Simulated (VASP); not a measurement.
Input of a VASP 6.6.1 run:

File INCAR:

```
SYSTEM = MgCl4
  PREC = Accurate
  ENCUT = 600
  EDIFF = 1E-6
  ISMEAR = 0
  SIGMA = 0.2
  LREAL = .FALSE.
  LASPH = .TRUE.
  NELM = 120
  ALGO = Normal
  ISIF = 2
  LWAVE = .FALSE.
  LCHARG = .FALSE.
  GGA = PE
  NBANDS = 41
  GGA_COMPAT = .FALSE.
```

The input KPOINTS:

```
regular mesh
0
G
  3 3 3
  0 0 0
```

The input POSCAR:

```
MgCl4
1.0
    0.0000000000      5.2229264102      5.2229264102
    5.2229264102      0.0000000000      5.2229264102
    5.2229264102      5.2229264102      0.0000000000
Mg Cl
2 8
Direct
    0.5000000000      0.5000000000      0.5000000000
    0.0000000000      0.0000000000      0.0000000000
    0.6442489649      0.6442489649      0.6442489649
    0.6442489649      0.6442489649      0.0672531052
    0.6442489649      0.0672531052      0.6442489649
    0.0672531052      0.6442489649      0.6442489649
    0.3557510351      0.3557510351      0.9327468948
    0.3557510351      0.3557510351      0.3557510351
    0.3557510351      0.9327468948      0.3557510351
    0.9327468948      0.3557510351      0.3557510351
```

Potentials or basis: VASP PAW PBE potentials, release 64 (Mg, Cl).

Run with:

```sh
$ cat potpaw_PBE.64/Mg/POTCAR potpaw_PBE.64/Cl/POTCAR > POTCAR
$ mpirun -np 1 vasp_std > vasp.out
```

Problem. Predict the largest force.

Solution. 0.019 eV/Å.

Problem. Predict the pressure.

Solution. -0.1 GPa.

Problem. Estimate the band gap on the k mesh.

Solution. Zero (bands 30 and 31 overlap by 0.03 eV).

Forces on the atoms (eV/Å):
```
Mg   0.000  0.000  0.000
Mg   0.000  0.000  0.000
Cl  -0.011 -0.011 -0.011
Cl   0.011  0.011 -0.011
Cl   0.011 -0.011  0.011
Cl  -0.011  0.011  0.011
Cl  -0.011 -0.011  0.011
Cl   0.011  0.011  0.011
Cl  -0.011  0.011 -0.011
Cl   0.011 -0.011 -0.011
```

Cost: the PBE single point behind this (10 atoms in its input) took 2.3 min of wall time on one MPI rank of Intel Xeon (Emerald Rapids). The host was shared with other jobs, which can slow a run.
